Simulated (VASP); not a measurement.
# Pd: single point with PBEsol

Crystal: Pd.

```xyz
4
Lattice="2.7321 0.0000 0.0000 -1.3661 2.3661 0.0000 0.0000 0.0000 9.0211" Properties=species:S:1:pos:R:3 pbc="T T T"
Pd    0.0000    0.0000    0.0000
Pd    0.0000    0.0000    4.5105
Pd    0.0000    1.5774    2.2553
Pd    1.3661    0.7887    6.7658
```

This isn't the form of Pd at room conditions, which is fcc.

```yaml
Program: VASP 6.6.1
Task: single point
Functional: PBEsol
Potentials_or_basis: VASP PAW PBE potentials, release 64 (Pd)
Cutoff: 520 eV
k_mesh: 18 × 18 × 6
Occupations: gaussian, width 0.1 eV
Spin: no spin polarisation
```

The pressure is -0.3 GPa. The band gap on the k mesh is zero (bands 20 and 21 overlap by 0.96 eV).

Levels at points of the mesh, in eV from the Fermi level:
```tsv
k point	band 17	band 18	band 19	band 20	band 21	band 22	band 23	band 24
(0.00, 0.00, 0.00)	-1.55	-1.08	-1.08	-0.72	-0.72	-0.13	-0.13	0.78
(0.50, 0.00, 0.00)	0.08	0.18	0.20	0.21	1.34	2.30	3.72	4.19
(0.00, 0.00, 0.50)	-1.32	-1.32	-1.06	-1.06	-0.38	-0.38	-0.38	-0.38
(0.50, 0.00, 0.50)	0.02	0.02	0.18	0.18	2.44	2.44	3.83	3.83
```

It took 110 s on 1 thread of Intel(R) Xeon(R) 6975P-C (Granite Rapids), on a shared host, peak memory 0.3 GiB.

Caveat: the PAW data sets were made with another functional, which shifts forces and pressure a little.
